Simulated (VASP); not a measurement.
# WS2 in VASP: single point with PBEsol+D4

Aim: the single point of WS2 with PBEsol+D4.

Program: VASP 6.6.1. These are calculated values, not measurements. Logs are shortened: lines on timing, memory, paths and dates and some standing lists are left out, and cuts for length are marked.

### 1 The cell of the first run

The cell holds a slab with vacuum, 3 atoms: a = 3.131 Å, b = 3.131 Å, c = 27.503 Å, α = 90.00°, β = 90.00°, γ = 120.00°.

### 2 Single point, PBEsol+D4

Input file INCAR:

```
PREC     = Accurate       # precision mode
ENCUT    = 400            # plane-wave cutoff, eV
EDIFF    = 1E-6           # SCF threshold, eV
ISMEAR   = 0              # smearing method
SIGMA    = 0.04           # smearing width, eV
LREAL    = F              # projectors in reciprocal space
LASPH    = T              # aspherical terms in the spheres
NELM     = 120            # most SCF steps
ALGO     = Normal         # electronic algorithm
ISIF     = 2              # what is computed and relaxed
LWAVE    = F              # write WAVECAR
LCHARG   = F              # write CHGCAR
LDIPOL   = T            
IDIPOL   = 3            
DIPOL    = 0.5 0.5 0.649
GGA      = PS             # functional
IVDW     = 13             # dispersion correction
NBANDS   = 20             # bands
GGA_COMPAT= F            
NELMDL   = -8
```

Input file KPOINTS:

```
Automatic mesh
0
Gamma
  12 12 1
```

Input file POSCAR:

```
WS2
1.0
    3.1307380321      0.0000000000      0.0000000000
   -1.5653690161      2.7112986684      0.0000000000
    0.0000000000      0.0000000000     27.5028605914
S W
2 1
Direct
    0.3333333333      0.6666666667      0.5898117192
    0.3333333333      0.6666666667      0.7074436990
    0.6666666667      0.3333333333      0.6508693237
```

Potentials or basis: VASP PAW PBE potentials, release 64 (S, W_sv).

Run with:

```console
> cat potpaw_PBE.64/S/POTCAR potpaw_PBE.64/W_sv/POTCAR > POTCAR
> mpirun -np 1 vasp_std > vasp.out
```

OUTCAR:

```text
PREC = Accurate
   ENCUT = 400
   EDIFF = 1E-6
   ISMEAR = 0
   LREAL = F
   LASPH = T
   NELM = 120
   ISIF = 2
   GGA = PS
   IVDW = 13
   NELMDL = -8

 ion  position               nearest neighbor table
   1  0.333  0.667  0.590-   3 2.47   3 2.47   3 2.47
   2  0.333  0.667  0.707-   3 2.38   3 2.38   3 2.38
   3  0.667  0.333  0.651-   2 2.38   2 2.38   2 2.38   1 2.47   1 2.47   1 2.47

  LATTYP: Found a hexagonal cell.
 ALAT       =     3.1307380321
 C/A-ratio  =     8.7847850281

  Lattice vectors:

 A1 = (   3.1307380321,   0.0000000000,   0.0000000000)
 A2 = (  -1.5653690161,   2.7112986684,   0.0000000000)
 A3 = (   0.0000000000,   0.0000000000,  27.5028605914)

Analysis of symmetry for initial positions (statically):
=====================================================================
 Subroutine PRICEL returns:
 Original cell was already a primitive cell.

 Routine SETGRP: Setting up the symmetry group for a
 hexagonal supercell.

 Subroutine GETGRP returns: Found  6 space group operations
 (whereof  6 operations were pure point group operations)
 out of a pool of 24 trial point group operations.

The static configuration has the point symmetry C_3v.

Analysis of symmetry for dynamics (positions and initial velocities):
=====================================================================
 Subroutine PRICEL returns:
 Original cell was already a primitive cell.

 Routine SETGRP: Setting up the symmetry group for a
 hexagonal supercell.

 Subroutine GETGRP returns: Found  6 space group operations
 (whereof  6 operations were pure point group operations)
 out of a pool of 24 trial point group operations.

The dynamic configuration has the point symmetry C_3v.

 Subroutine INISYM returns: Found  6 space group operations
 (whereof  6 operations are pure point group operations),
 and found     1 'primitive' translations

----------------------------------------------------------------------------------------

                                     Primitive cell

  volume of cell :     233.4543

  direct lattice vectors                    reciprocal lattice vectors
     3.130738032  0.000000000  0.000000000     0.319413502  0.184413472  0.000000000
    -1.565369016  2.711298668  0.000000000     0.000000000  0.368826943  0.000000000
     0.000000000  0.000000000 27.502860591     0.000000000  0.000000000  0.036359854

  length of vectors
     3.130738032  3.130738032 27.502860591     0.368826943  0.368826943  0.036359854

  position of ions in fractional coordinates (direct lattice)
     0.333333333  0.666666667  0.589811719
     0.333333333  0.666666667  0.707443699
     0.666666667  0.333333333  0.650869324

  ion indices of the primitive-cell ions
   primitive index   ion index
                 1           1
                 2           2
                 3           3

----------------------------------------------------------------------------------------

 KPOINTS: Automatic mesh

Automatic generation of k-mesh.
 Grid dimensions read from file:
 generate k-points for:   12   12    1

 Generating k-lattice:

  Cartesian coordinates                     Fractional coordinates (reciprocal lattice)
     0.026617792  0.015367789  0.000000000     0.083333333  0.000000000  0.000000000
     0.000000000  0.030735579  0.000000000     0.000000000  0.083333333  0.000000000
     0.000000000  0.000000000  0.036359854     0.000000000  0.000000000  1.000000000

  Length of vectors
     0.030735579  0.030735579  0.036359854

  Shift w.r.t. Gamma in fractional coordinates (k-lattice)
     0.000000000  0.000000000  0.000000000

 Subroutine IBZKPT returns following result:
 ===========================================

 Found     19 irreducible k-points:

 Following reciprocal coordinates:
            Coordinates               Weight
  0.000000  0.000000  0.000000      1.000000
  0.083333  0.000000  0.000000      6.000000
  0.166667  0.000000  0.000000      6.000000
  0.250000  0.000000  0.000000      6.000000
  0.333333  0.000000  0.000000      6.000000
  0.416667  0.000000  0.000000      6.000000
[... 11 lines left out ...]
  0.333333  0.250000  0.000000     12.000000
  0.333333  0.333333  0.000000      2.000000
   k-points           NKPTS =     19   k-points in BZ     NKDIM =     19   number of bands    NBANDS=     20
   number of dos      NEDOS =    301   number of ions     NIONS =      3
   total plane-waves  NPLWV =  72000
   dimension x,y,z NGX =    20 NGY =   20 NGZ =  180
   dimension x,y,z NGXF=    40 NGYF=   40 NGZF=  360
   ions per type =               2   1
   NGX,Y,Z   is equivalent  to a cutoff of  10.62, 10.62, 10.88 a.u.
   NGXF,Y,Z  is equivalent  to a cutoff of  21.24, 21.24, 21.76 a.u.
 SYSTEM =  unknown system
   PREC   = accura    normal or accurate (medium, high low for compatibility)
   ISTART =      0    job   : 0-new  1-cont  2-samecut
   ICHARG =      2    charge: 1-file 2-atom 10-const
   ISPIN  =      1    spin polarized calculation?
   LNONCOLLINEAR =      F non collinear calculations
   LSORBIT =      F    spin-orbit coupling
   LASPH  =      T    aspherical Exc in radial PAW
   ENCUT  =  400.0 eV  29.40 Ry    5.42 a.u.   5.11  5.11 44.85*2*pi/ulx,y,z
   NELM   =    120;   NELMIN=  2; NELMDL= -8     # of ELM steps
   EDIFF  = 0.1E-05   stopping-criterion for ELM
   LREAL  =      F    real-space projection
[... 7 lines left out ...]
   TEBEG  =    0.0;   TEEND  =   0.0 temperature during run
   PSTRESS=    0.0 pullay stress
   NELECT =      26.0000    total number of electrons
   NUPDOWN=      -1.0000    fix difference up-down
   EMIN   =  10.00;   EMAX   =-10.00  energy-range for DOS
   EFERMI =   0.00;   METHOD = LEGACY
   ISMEAR =     0;   SIGMA  =   0.04  broadening in eV -4-tet -1-fermi 0-gaus
   EFERMI_NEDOS =   21; number of points for ismear=-14 and -15
   IALGO  =     38    algorithm
   IMIX   =      4    mixing-type and parameters
     AMIX     =   0.40;   BMIX     =  1.00
     AMIX_MAG =   1.60;   BMIX_MAG =  1.00
  volume/ion in A,a.u.               =      77.82       525.14
  Fermi-wavevector in a.u.,A,eV,Ry     =   0.787648  1.488438  8.440902  0.620389
  Thomas-Fermi vector in A             =   1.892430
   LORBIT       =      0    0 simple, 1 ext, 2 COOP (PROOUT), +10 PAW based schemes
   GGA     = PS    functional components
   LHFCALC =     F    Hartree Fock is set to
   AEXX    =    0.0000 exact exchange contribution
   IVDW    =    13    specifies the selected vdW correction
   LEPSILON=     F    determine dielectric tensor
   LRPA    =     F    only Hartree local field effects (RPA)
 non-spin polarized calculation
 Gauss-broadening in eV      SIGMA  =   0.04
  energy-cutoff  :      400.00
  volume of cell :      233.45
 maximum number of plane-waves:      4269
   NGX = 11   NGY = 11   NGZ = 89

 dipolmoment           0.000000      0.000000     -0.004299 electrons x Angstroem

 number of electron      26.0000000 magnetization

 dipolmoment           0.000000      0.000000      0.002254 electrons x Angstroem

 Free energy of the ion-electron system (eV)
  ---------------------------------------------------
  ext. energy  EPLUGINS =         0.00000000
  ---------------------------------------------------
  free energy    TOTEN  =       -25.14857178 eV

  energy without entropy =      -25.14857178  energy(sigma->0) =      -25.14857178

 E-fermi :  -2.4109     XC(G=0):  -2.8950

 val. band max:       -2.8156614718   @ k =   0.3333   0.3333   0.0000
 cond. band min:      -1.0252526668   @ k =   0.1667   0.1667   0.0000
 fundamental gap:      1.7904088050
 Fermi energy:        -2.4108855521

 k-point     1 :       0.0000    0.0000    0.0000
  band No.  band energies     occupation
      1     -76.7643      2.00000
      2     -41.0334      2.00000
      3     -40.8113      2.00000
      4     -40.8113      2.00000
      5     -17.6016      2.00000
      6     -16.0696      2.00000
[... 12 lines left out ...]
     19       2.5382      0.00000
     20       2.8332      0.00000

 k-point     2 :       0.0833    0.0000    0.0000
  band No.  band energies     occupation
      1     -76.7629      2.00000
      2     -41.0286      2.00000
      3     -40.8381      2.00000
      4     -40.8175      2.00000
      5     -17.4812      2.00000
      6     -16.0180      2.00000
[... 12 lines left out ...]
     19       2.6856      0.00000
     20       3.0429      0.00000

 k-point     3 :       0.1667    0.0000    0.0000
  band No.  band energies     occupation
      1     -76.7590      2.00000
      2     -41.0156      2.00000
      3     -40.9106      2.00000
      4     -40.8345      2.00000
      5     -17.1377      2.00000
      6     -15.8703      2.00000
[... 12 lines left out ...]
     19       3.1049      0.00000
     20       3.4935      0.00000

 k-point     4 :       0.2500    0.0000    0.0000
  band No.  band energies     occupation
      1     -76.7537      2.00000
      2     -41.0095      2.00000
      3     -40.9967      2.00000
      4     -40.8575      2.00000
      5     -16.6256      2.00000
      6     -15.6491      2.00000
[... 12 lines left out ...]
     19       3.7445      0.00000
     20       4.1681      0.00000

 k-point     5 :       0.3333    0.0000    0.0000
  band No.  band energies     occupation
      1     -76.7485      2.00000
      2     -41.1047      2.00000
      3     -40.9797      2.00000
      4     -40.8805      2.00000
      5     -16.0459      2.00000
      6     -15.3940      2.00000
[... 12 lines left out ...]
     19       4.4101      0.00000
     20       4.5538      0.00000

 k-point     6 :       0.4167    0.0000    0.0000
  band No.  band energies     occupation
      1     -76.7446      2.00000
      2     -41.1741      2.00000
      3     -40.9666      2.00000
      4     -40.8972      2.00000
      5     -15.5707      2.00000
      6     -15.1603      2.00000
[... 12 lines left out ...]
     19       4.6119      0.00000
     20       4.7600      0.00000

 k-point     7 :       0.5000    0.0000    0.0000
  band No.  band energies     occupation
      1     -76.7432      2.00000
      2     -41.1993      2.00000
      3     -40.9618      2.00000
      4     -40.9033      2.00000
      5     -15.3944      2.00000
      6     -15.0467      2.00000
[... 12 lines left out ...]
     19       4.6733      0.00000
     20       4.9216      0.00000
[... 162 lines left out ...]
 k-point    15 :       0.3333    0.1667    0.0000
  band No.  band energies     occupation
      1     -76.7432      2.00000
      2     -41.1509      2.00000
      3     -40.9618      2.00000
      4     -40.9538      2.00000
      5     -15.4100      2.00000
      6     -15.0443      2.00000
[... 12 lines left out ...]
     19       5.3485      0.00000
     20       5.7086      0.00000

 k-point    16 :       0.4167    0.1667    0.0000
  band No.  band energies     occupation
      1     -76.7420      2.00000
      2     -41.1676      2.00000
      3     -40.9645      2.00000
      4     -40.9576      2.00000
      5     -15.2636      2.00000
      6     -14.9293      2.00000
[... 12 lines left out ...]
     19       5.6605      0.00000
     20       6.4022      0.00000

 k-point    17 :       0.2500    0.2500    0.0000
  band No.  band energies     occupation
      1     -76.7432      2.00000
      2     -41.1278      2.00000
      3     -40.9776      2.00000
      4     -40.9618      2.00000
      5     -15.4156      2.00000
      6     -15.0427      2.00000
[... 12 lines left out ...]
     19       5.2254      0.00000
     20       5.7376      0.00000

 k-point    18 :       0.3333    0.2500    0.0000
  band No.  band energies     occupation
      1     -76.7413      2.00000
      2     -41.1322      2.00000
      3     -41.0169      2.00000
      4     -40.9552      2.00000
      5     -15.1894      2.00000
      6     -14.8567      2.00000
[... 12 lines left out ...]
     19       4.9591      0.00000
     20       6.3257      0.00000

 k-point    19 :       0.3333    0.3333    0.0000
  band No.  band energies     occupation
      1     -76.7406      2.00000
      2     -41.0996      2.00000
      3     -41.0658      2.00000
      4     -40.9528      2.00000
      5     -15.1133      2.00000
      6     -14.7763      2.00000
[... 12 lines left out ...]
     19       4.4232      0.00000
     20       6.5176      0.00000

------------------------ aborting loop because EDIFF is reached ----------------------------------------

 vacuum level on the upper side and lower side of the slab       (xc-potential included)         0.015        -0.031

  DFT-D4 for vdW energy calculation

  Edisp (eV):   -0.52091

  FORCE on cell =-STRESS in cart. coord.  units (eV):
  Direction    XX          YY          ZZ          XY          YZ          ZX
  --------------------------------------------------------------------------------------
  -------------------------------------------------------------------------------------
  Total      -0.87668    -0.87668    -2.81128     0.00000    -0.00000    -0.00000
  in kB      -6.01657    -6.01657   -19.29356     0.00000    -0.00000    -0.00000
  external pressure =      -10.44 kB  Pullay stress =        0.00 kB

 VOLUME and BASIS-vectors are now :
 -----------------------------------------------------------------------------
  energy-cutoff  :      400.00
  volume of cell :      233.45
      direct lattice vectors                 reciprocal lattice vectors
     3.130738032  0.000000000  0.000000000     0.319413502  0.184413472  0.000000000
    -1.565369016  2.711298668  0.000000000     0.000000000  0.368826943  0.000000000
     0.000000000  0.000000000 27.502860591     0.000000000  0.000000000  0.036359854

 POSITION                                       TOTAL-FORCE (eV/Angst)
 -----------------------------------------------------------------------------------
     -0.00000      1.80753     16.22151         0.000000      0.000000      1.767156
     -0.00000      1.80753     19.45673         0.000000      0.000000      0.112111
      1.56537      0.90377     17.90077        -0.000000     -0.000000     -1.879267
 -----------------------------------------------------------------------------------
    total drift:                               -0.000000      0.000000      0.000079

  FREE ENERGIE OF THE ION-ELECTRON SYSTEM (eV)
  ---------------------------------------------------
  free  energy   TOTEN  =       -25.6694857028 eV

  energy  without entropy=      -25.6694857028  energy(sigma->0) =      -25.66948570

 vacuum level on the upper side and lower side of the slab         2.844         2.796
```

Wall time 2.3 min (1 thread of Intel Xeon 8259CL, shared host); peak memory 0.26 GiB.

Results:

```yaml
Free_energy: -25.6695 eV
Largest_force: 1.879 eV/Å
Band_gap_on_the_k_mesh: 1.79 eV (least direct gap 2.13 eV)
Dispersion_energy_per_atom: -0.174 eV
```

Forces on the atoms (eV/Å):
```
S    0.000  0.000  1.767
S    0.000  0.000  0.112
W    0.000  0.000 -1.879
```

Levels at points of the mesh, in eV from the valence-band top:
| k point | band 11 | band 12 | band 13 | band 14 | band 15 | band 16 |
| --- | --- | --- | --- | --- | --- | --- |
| (0.00, 0.00, 0.00) | -1.28 | -1.28 | -0.32 | 2.83 | 2.83 | 3.23 |
| (0.50, 0.00, 0.00) | -2.35 | -0.99 | -0.99 | 3.11 | 3.32 | 3.97 |

Caveat: the PAW data sets were made with another functional, which shifts forces and pressure a little; spin-orbit coupling is left out, which moves the levels of the heavy elements.
